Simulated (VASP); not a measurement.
# LaZn (Pm-3m) in VASP: notebook

Runs on LaZn. Level: LDA. Tasks: relaxation of cell and atoms, single point.

All numbers are computed with VASP 6.6.1; they aren't measurements. Logs are shortened: lines on timing, memory, paths and dates and some standing lists are left out, and cuts for length are marked.

## Step 1: The cell of the first run

Symmetry: Pm-3m, No. 221, cubic system. Conventional cell: a = 3.750 Å, b = 3.750 Å, c = 3.750 Å, α = 90.00°, β = 90.00°, γ = 90.00°. La (site symmetry m-3m) has 8 Zn at 3.25 Å and 6 La at 3.75 Å within 4.3 Å. Zn (site symmetry m-3m) has 8 La at 3.25 Å and 6 Zn at 3.75 Å within 4.3 Å.

## Step 2: Relaxation of cell and atoms, LDA

Contents of INCAR:

```
PREC = Accurate
ENCUT = 600
EDIFF = 1E-6
ISMEAR = -1
SIGMA = 0.1
LREAL = False
LASPH = True
NELM = 100
ALGO = Normal
ISIF = 3
LWAVE = False
LCHARG = False
IBRION = 2
NSW = 80
EDIFFG = -0.01
```

Contents of KPOINTS:

```
regular mesh
0
Gamma
  6 6 6
```

Contents of POSCAR:

```
LaZn
1.0
    3.7500000000      0.0000000000      0.0000000000
    0.0000000000      3.7500000000      0.0000000000
    0.0000000000      0.0000000000      3.7500000000
La Zn
1 1
Direct
    0.5000000000      0.5000000000      0.5000000000
    0.0000000000      0.0000000000      0.0000000000
```

Potentials or basis: VASP PAW LDA potentials, release 64 (La, Zn).

Command:

```sh
$ cat potpaw_LDA.64/La/POTCAR potpaw_LDA.64/Zn/POTCAR > POTCAR
$ mpirun -np 1 vasp_std > vasp.out
```

OUTCAR:

```text
PREC = Accurate
   ENCUT = 600
   EDIFF = 1E-6
   ISMEAR = -1
   LREAL = False
   LASPH = True
   NELM = 100
   ISIF = 3
   IBRION = 2
   NSW = 80
   EDIFFG = -0.01

 ion  position               nearest neighbor table
   1  0.500  0.500  0.500-   2 3.25   2 3.25   2 3.25   2 3.25   2 3.25   2 3.25   2 3.25   2 3.25

   2  0.000  0.000  0.000-   1 3.25   1 3.25   1 3.25   1 3.25   1 3.25   1 3.25   1 3.25   1 3.25

  LATTYP: Found a simple cubic cell.
 ALAT       =     3.7500000000

  Lattice vectors:

 A1 = (   3.7500000000,   0.0000000000,   0.0000000000)
 A2 = (   0.0000000000,   3.7500000000,   0.0000000000)
 A3 = (   0.0000000000,   0.0000000000,   3.7500000000)

Analysis of symmetry for initial positions (statically):
=====================================================================
 Subroutine PRICEL returns:
 Original cell was already a primitive cell.

 Routine SETGRP: Setting up the symmetry group for a
 simple cubic supercell.

 Subroutine GETGRP returns: Found 48 space group operations
 (whereof 48 operations were pure point group operations)
 out of a pool of 48 trial point group operations.

The static configuration has the point symmetry O_h .

Analysis of symmetry for dynamics (positions and initial velocities):
=====================================================================
 Subroutine PRICEL returns:
 Original cell was already a primitive cell.

 Routine SETGRP: Setting up the symmetry group for a
 simple cubic supercell.

 Subroutine GETGRP returns: Found 48 space group operations
 (whereof 48 operations were pure point group operations)
 out of a pool of 48 trial point group operations.

The dynamic configuration has the point symmetry O_h .

 Subroutine INISYM returns: Found 48 space group operations
 (whereof 48 operations are pure point group operations),
 and found     1 'primitive' translations

----------------------------------------------------------------------------------------

                                     Primitive cell

  volume of cell :      52.7344

  direct lattice vectors                    reciprocal lattice vectors
     3.750000000  0.000000000  0.000000000     0.266666667  0.000000000  0.000000000
     0.000000000  3.750000000  0.000000000     0.000000000  0.266666667  0.000000000
     0.000000000  0.000000000  3.750000000     0.000000000  0.000000000  0.266666667

  length of vectors
     3.750000000  3.750000000  3.750000000     0.266666667  0.266666667  0.266666667

  position of ions in fractional coordinates (direct lattice)
     0.500000000  0.500000000  0.500000000
     0.000000000  0.000000000  0.000000000

  ion indices of the primitive-cell ions
   primitive index   ion index
                 1           1
                 2           2

----------------------------------------------------------------------------------------

 KPOINTS: regular mesh

Automatic generation of k-mesh.
 Grid dimensions read from file:
 generate k-points for:    6    6    6

 Generating k-lattice:

  Cartesian coordinates                     Fractional coordinates (reciprocal lattice)
     0.044444444  0.000000000  0.000000000     0.166666667  0.000000000  0.000000000
     0.000000000  0.044444444  0.000000000     0.000000000  0.166666667  0.000000000
     0.000000000  0.000000000  0.044444444     0.000000000  0.000000000  0.166666667

  Length of vectors
     0.044444444  0.044444444  0.044444444

  Shift w.r.t. Gamma in fractional coordinates (k-lattice)
     0.000000000  0.000000000  0.000000000

 Subroutine IBZKPT returns following result:
 ===========================================

 Found     20 irreducible k-points:

 Following reciprocal coordinates:
            Coordinates               Weight
  0.000000  0.000000  0.000000      1.000000
  0.166667  0.000000  0.000000      6.000000
  0.333333  0.000000  0.000000      6.000000
  0.500000  0.000000  0.000000      3.000000
  0.166667  0.166667  0.000000     12.000000
  0.333333  0.166667  0.000000     24.000000
[... 12 lines left out ...]
  0.500000  0.500000  0.333333      6.000000
  0.500000  0.500000  0.500000      1.000000
   k-points           NKPTS =     20   k-points in BZ     NKDIM =     20   number of bands    NBANDS=     15
   number of dos      NEDOS =    301   number of ions     NIONS =      2
   total plane-waves  NPLWV =  27000
   dimension x,y,z NGX =    30 NGY =   30 NGZ =   30
   dimension x,y,z NGXF=    60 NGYF=   60 NGZF=   60
   ions per type =               1   1
   NGX,Y,Z   is equivalent  to a cutoff of  13.30, 13.30, 13.30 a.u.
   NGXF,Y,Z  is equivalent  to a cutoff of  26.60, 26.60, 26.60 a.u.
 SYSTEM =  unknown system
   PREC   = accura    normal or accurate (medium, high low for compatibility)
   ISTART =      0    job   : 0-new  1-cont  2-samecut
   ICHARG =      2    charge: 1-file 2-atom 10-const
   ISPIN  =      1    spin polarized calculation?
   LNONCOLLINEAR =      F non collinear calculations
   LSORBIT =      F    spin-orbit coupling
   LASPH  =      T    aspherical Exc in radial PAW
   ENCUT  =  600.0 eV  44.10 Ry    6.64 a.u.   7.49  7.49  7.49*2*pi/ulx,y,z
   NELM   =    100;   NELMIN=  2; NELMDL= -5     # of ELM steps
   EDIFF  = 0.1E-05   stopping-criterion for ELM
   LREAL  =      F    real-space projection
   EDIFFG = -.1E-01   stopping-criterion for IOM
   NSW    =     80    number of steps for IOM
   IBRION =      2    ionic relax: 0-MD 1-quasi-New 2-CG
   NFREE  =      1    steps in history (QN), initial steepest desc. (CG)
   ISIF   =      3    stress and relaxation
   ISYM   =      2    0-nonsym 1-usesym 2-fastsym
   POTIM  = 0.5000    time-step for ionic-motion
   TEBEG  =    0.0;   TEEND  =   0.0 temperature during run
   PSTRESS=    0.0 pullay stress
   NELECT =      23.0000    total number of electrons
   NUPDOWN=      -1.0000    fix difference up-down
   EMIN   =  10.00;   EMAX   =-10.00  energy-range for DOS
   EFERMI =   0.00;   METHOD = LEGACY
   ISMEAR =    -1;   SIGMA  =   0.10  broadening in eV -4-tet -1-fermi 0-gaus
   EFERMI_NEDOS =   21; number of points for ismear=-14 and -15
   IALGO  =     38    algorithm
   IMIX   =      4    mixing-type and parameters
     AMIX     =   0.40;   BMIX     =  1.00
     AMIX_MAG =   1.60;   BMIX_MAG =  1.00
  volume/ion in A,a.u.               =      26.37       177.93
  Fermi-wavevector in a.u.,A,eV,Ry     =   1.241517  2.346128 20.971553  1.541366
  Thomas-Fermi vector in A             =   2.375912
   LORBIT       =      0    0 simple, 1 ext, 2 COOP (PROOUT), +10 PAW based schemes
   GGA     = CA    functional components
   LHFCALC =     F    Hartree Fock is set to
   AEXX    =    0.0000 exact exchange contribution
   IVDW    =     0    specifies the selected vdW correction
   LEPSILON=     F    determine dielectric tensor
   LRPA    =     F    only Hartree local field effects (RPA)
 conjugate gradient relaxation of ions
 non-spin polarized calculation
  energy-cutoff  :      600.00
  volume of cell :       52.73
 maximum number of plane-waves:      1791
 NGX is ok and might be reduce to    30

--------------------------------------- Ionic step        1  -------------------------------------------

 number of electron      23.0000023 magnetization

 Free energy of the ion-electron system (eV)
  ---------------------------------------------------
  ext. energy  EPLUGINS =         0.00000000
  ---------------------------------------------------
  free energy    TOTEN  =        -7.97409838 eV

  energy without entropy =       -7.90023703  energy(sigma->0) =       -7.93716770

------------------------ aborting loop because EDIFF is reached ----------------------------------------

  FORCE on cell =-STRESS in cart. coord.  units (eV):
  Direction    XX          YY          ZZ          XY          YZ          ZX
  --------------------------------------------------------------------------------------
  -------------------------------------------------------------------------------------
  Total       -1.3353264     -1.3353264     -1.3353264      0.0000000      0.0000000     -0.0000000
  in kB      -40.5699258    -40.5699258    -40.5699258      0.0000000      0.0000000     -0.0000000
  external PRESSURE =     -40.5699258 kB  Pullay stress =       0.0000000 kB

 VOLUME and BASIS-vectors are now :
 -----------------------------------------------------------------------------
  energy-cutoff  :      600.00
  volume of cell :       52.73
      direct lattice vectors                 reciprocal lattice vectors
     3.750000000  0.000000000  0.000000000     0.266666667  0.000000000  0.000000000
     0.000000000  3.750000000  0.000000000     0.000000000  0.266666667  0.000000000
     0.000000000  0.000000000  3.750000000     0.000000000  0.000000000  0.266666667

 POSITION                                       TOTAL-FORCE (eV/Angst)
 -----------------------------------------------------------------------------------
      1.87500      1.87500      1.87500         0.000000      0.000000      0.000000
      0.00000      0.00000      0.00000         0.000000      0.000000      0.000000
 -----------------------------------------------------------------------------------
    total drift:                                0.000000     -0.000000     -0.000000

  FREE ENERGIE OF THE ION-ELECTRON SYSTEM (eV)
  ---------------------------------------------------
  free  energy   TOTEN  =        -7.9740983786 eV
[... 17 lines left out ...]
 VOLUME and BASIS-vectors are now :
 -----------------------------------------------------------------------------
  energy-cutoff  :      600.00
  volume of cell :       47.80
      direct lattice vectors                 reciprocal lattice vectors
     3.629213082  0.000000000 -0.000000000     0.275541826 -0.000000000 -0.000000000
     0.000000000  3.629213082  0.000000000    -0.000000000  0.275541826 -0.000000000
     0.000000000  0.000000000  3.629213082     0.000000000 -0.000000000  0.275541826

 POSITION                                       TOTAL-FORCE (eV/Angst)
 -----------------------------------------------------------------------------------
      1.81461      1.81461      1.81461        -0.000000     -0.000000      0.000000
      0.00000      0.00000      0.00000         0.000000      0.000000      0.000000
 -----------------------------------------------------------------------------------
    total drift:                                0.000000     -0.000000     -0.000000

  FREE ENERGIE OF THE ION-ELECTRON SYSTEM (eV)
  ---------------------------------------------------
  free  energy   TOTEN  =        -8.0294019962 eV

  energy  without entropy=       -7.9615075583  energy(sigma->0) =       -7.99545478

--------------------------------------- Ionic step        3  -------------------------------------------

 number of electron      22.9999993 magnetization

 Free energy of the ion-electron system (eV)
  ---------------------------------------------------
  ext. energy  EPLUGINS =         0.00000000
  ---------------------------------------------------
  free energy    TOTEN  =        -8.03133836 eV

  energy without entropy =       -7.96254218  energy(sigma->0) =       -7.99694027

 E-fermi :   6.7166     XC(G=0): -10.7530

 val. band max:        6.6632282901   @ k =   0.5000   0.5000   0.3333
 cond. band min:       6.7372436986   @ k =   0.3333   0.1667   0.1667
 fundamental gap:      0.0740154085
 Fermi energy:         6.7166326515

 k-point     1 :       0.0000    0.0000    0.0000
  band No.  band energies     occupation
      1     -25.7729      2.00000
      2      -9.0981      2.00000
      3      -9.0981      2.00000
      4      -9.0981      2.00000
      5      -0.4904      2.00000
      6      -0.4904      2.00000
      7      -0.3181      2.00000
      8      -0.3181      2.00000
      9      -0.3181      2.00000
     10       0.5368      2.00000
     11       6.2806      1.97478
     12       6.2806      1.97478
     13       8.5624      0.00000
     14       8.5624      0.00000
     15       8.5624      0.00000

 k-point     2 :       0.1667    0.0000    0.0000
  band No.  band energies     occupation
      1     -25.7487      2.00000
      2      -9.3998      2.00000
      3      -9.0737      2.00000
      4      -9.0737      2.00000
      5      -0.4754      2.00000
      6      -0.4303      2.00000
      7      -0.3155      2.00000
      8      -0.3155      2.00000
      9      -0.3147      2.00000
     10       1.0232      2.00000
     11       6.3851      1.92992
     12       6.4969      1.80010
     13       8.3134      0.00000
     14       8.5085      0.00000
     15       8.5085      0.00000
[... 335 lines left out ...]
 VOLUME and BASIS-vectors are now :
 -----------------------------------------------------------------------------
  energy-cutoff  :      600.00
  volume of cell :       48.47
      direct lattice vectors                 reciprocal lattice vectors
     3.646095448  0.000000000 -0.000000000     0.274265996 -0.000000000 -0.000000000
     0.000000000  3.646095448  0.000000000    -0.000000000  0.274265996 -0.000000000
     0.000000000  0.000000000  3.646095448     0.000000000 -0.000000000  0.274265996

 POSITION                                       TOTAL-FORCE (eV/Angst)
 -----------------------------------------------------------------------------------
      1.82305      1.82305      1.82305        -0.000000     -0.000000      0.000000
      0.00000      0.00000      0.00000         0.000000      0.000000      0.000000
 -----------------------------------------------------------------------------------
    total drift:                                0.000000     -0.000000     -0.000000

  FREE ENERGIE OF THE ION-ELECTRON SYSTEM (eV)
  ---------------------------------------------------
  free  energy   TOTEN  =        -8.0313383599 eV

  energy  without entropy=       -7.9625421794  energy(sigma->0) =       -7.99694027

 reached required accuracy - stopping structural energy minimisation
```

It took 46 s on 1 thread of Intel Xeon 8481C, shared host; peak memory 0.18 GiB.

What came out:

| Property | Result |
| --- | --- |
| Free energy | -8.0313 eV |
| Relaxed volume | 24.24 Å³/atom |
| Relaxed cell | a = 3.646 Å, b = 3.646 Å, c = 3.646 Å, α = 90.00°, β = 90.00°, γ = 90.00° |
| Space group after relaxing (to 0.1 Å) | Pm-3m (No. 221) |
| Energy gained by relaxing | 28.6 meV/atom |
| Ionic steps | 3 |
| Pressure after relaxing | 0.0 GPa |
| Band gap on the k mesh | zero (an odd number of electrons rules out a gap without spin polarisation) |

The path:
| step | energy change (eV) | largest force (eV/Å) | pressure (GPa) | volume (Å³) |
| --- | --- | --- | --- | --- |
| 1 | 0.0000 | 0.0000 | -4.06 | 52.73 |
| 2 | -0.0553 | 0.0000 | 0.79 | 47.80 |
| 3 | -0.0572 | 0.0000 | 0.03 | 48.47 |

Final structure:
```
La Zn
1.0
     3.64610    0.00000    0.00000
     0.00000    3.64610    0.00000
     0.00000    0.00000    3.64610
La Zn
1 1
Direct
  0.50000 0.50000 0.50000
  0.00000 0.00000 0.00000
```

Caveat: spin-orbit coupling is left out, which moves the levels of the heavy elements. Zero-point motion and thermal expansion aren't in these numbers.

## Step 3: Single point, LDA

This run uses another cell than the first one, of 24.23 Å³/atom.

Contents of INCAR:

```
SYSTEM = LaZn
ALGO = Normal
EDIFF = 1E-6
ENCUT = 520
ISIF = 2
ISMEAR = -1
LASPH = .TRUE.
LCHARG = .FALSE.
LREAL = .FALSE.
LWAVE = .FALSE.
NBANDS = 18
NELM = 80
PREC = Accurate
SIGMA = 0.1
```

Contents of KPOINTS:

```
k-points
0
G
  6 6 6
  0 0 0
```

Contents of POSCAR:

```
LaZn
1.0
    3.6459099038      0.0000000000      0.0000000000
    0.0000000000      3.6459099038      0.0000000000
    0.0000000000      0.0000000000      3.6459099038
La Zn
1 1
Direct
    0.5000000000      0.5000000000      0.5000000000
    0.0000000000      0.0000000000      0.0000000000
```

Potentials or basis: VASP PAW LDA potentials, release 64 (La, Zn).

Command:

```sh
$ cat potpaw_LDA.64/La/POTCAR potpaw_LDA.64/Zn/POTCAR > POTCAR
$ mpirun -np 1 vasp_std > vasp.out
```

OUTCAR:

```text
SYSTEM = LaZn
   EDIFF = 1E-6
   ENCUT = 520
   ISIF = 2
   ISMEAR = -1
   LASPH = .TRUE.
   LREAL = .FALSE.
   NELM = 80
   PREC = Accurate

 ion  position               nearest neighbor table
   1  0.500  0.500  0.500-   2 3.16   2 3.16   2 3.16   2 3.16   2 3.16   2 3.16   2 3.16   2 3.16

   2  0.000  0.000  0.000-   1 3.16   1 3.16   1 3.16   1 3.16   1 3.16   1 3.16   1 3.16   1 3.16

  LATTYP: Found a simple cubic cell.
 ALAT       =     3.6459099038

  Lattice vectors:

 A1 = (   3.6459099038,   0.0000000000,   0.0000000000)
 A2 = (   0.0000000000,   3.6459099038,   0.0000000000)
 A3 = (   0.0000000000,   0.0000000000,   3.6459099038)

Analysis of symmetry for initial positions (statically):
=====================================================================
 Subroutine PRICEL returns:
 Original cell was already a primitive cell.

 Routine SETGRP: Setting up the symmetry group for a
 simple cubic supercell.

 Subroutine GETGRP returns: Found 48 space group operations
 (whereof 48 operations were pure point group operations)
 out of a pool of 48 trial point group operations.

The static configuration has the point symmetry O_h .

[... 154 lines left out ...]

 E-fermi :   6.7181     XC(G=0): -10.7537

 val. band max:        6.6648326259   @ k =   0.5000   0.5000   0.3333
 cond. band min:       6.7387049378   @ k =   0.3333   0.1667   0.1667
 fundamental gap:      0.0738723119
 Fermi energy:         6.7181213374

 k-point     1 :       0.0000    0.0000    0.0000
  band No.  band energies     occupation
      1     -25.7717      2.00000
      2      -9.0965      2.00000
      3      -9.0965      2.00000
      4      -9.0965      2.00000
      5      -0.4872      2.00000
      6      -0.4872      2.00000
[... 397 lines left out ...]
      5      -0.2941      2.00000
      6      -0.2941      2.00000
[... 10 lines left out ...]
     17       9.0444      0.00000
     18       9.0444      0.00000

------------------------ aborting loop because EDIFF is reached ----------------------------------------

  FORCE on cell =-STRESS in cart. coord.  units (eV):
  Direction    XX          YY          ZZ          XY          YZ          ZX
  --------------------------------------------------------------------------------------
  -------------------------------------------------------------------------------------
  Total        0.0092945      0.0092945      0.0092945      0.0000000      0.0000000      0.0000000
  in kB        0.3072689      0.3072689      0.3072689      0.0000000      0.0000000      0.0000000
  external PRESSURE =       0.3072689 kB  Pullay stress =       0.0000000 kB

 VOLUME and BASIS-vectors are now :
 -----------------------------------------------------------------------------
  energy-cutoff  :      520.00
  volume of cell :       48.46
      direct lattice vectors                 reciprocal lattice vectors
     3.645909904  0.000000000  0.000000000     0.274279954  0.000000000  0.000000000
     0.000000000  3.645909904  0.000000000     0.000000000  0.274279954  0.000000000
     0.000000000  0.000000000  3.645909904     0.000000000  0.000000000  0.274279954

 POSITION                                       TOTAL-FORCE (eV/Angst)
 -----------------------------------------------------------------------------------
      1.82295      1.82295      1.82295         0.000000      0.000000      0.000000
      0.00000      0.00000      0.00000         0.000000      0.000000      0.000000
 -----------------------------------------------------------------------------------
    total drift:                               -0.000000      0.000000      0.000000

  FREE ENERGIE OF THE ION-ELECTRON SYSTEM (eV)
  ---------------------------------------------------
  free  energy   TOTEN  =        -8.0307134069 eV

  energy  without entropy=       -7.9619220905  energy(sigma->0) =       -7.99631775
```

stdout:

```text
POSCAR found type information on POSCAR LaZn
 POSCAR found :  2 types and       2 ions
 scaLAPACK will be used
 LDA part: xc-table for (Slater(with rela. corr.)+CA(PZ))
 , standard interpolation
 POSCAR, INCAR and KPOINTS ok, starting setup
 FFT: planning ... GRIDC
 FFT: planning ... GRID_SOFT
 FFT: planning ... GRID
 WAVECAR not read
 entering main loop
```

It took 8.5 s on 1 thread of Intel Xeon 8481C, shared host; peak memory 0.16 GiB.

What came out:

```
Free energy            : -8.0307 eV
Pressure               : 0.0 GPa
Band gap on the k mesh : zero (an odd number of electrons rules out a gap without spin polarisation)
```

Caveat: spin-orbit coupling is left out, which moves the levels of the heavy elements.

The gap in the log of VASP goes by the Fermi energy; the results here count the filled bands.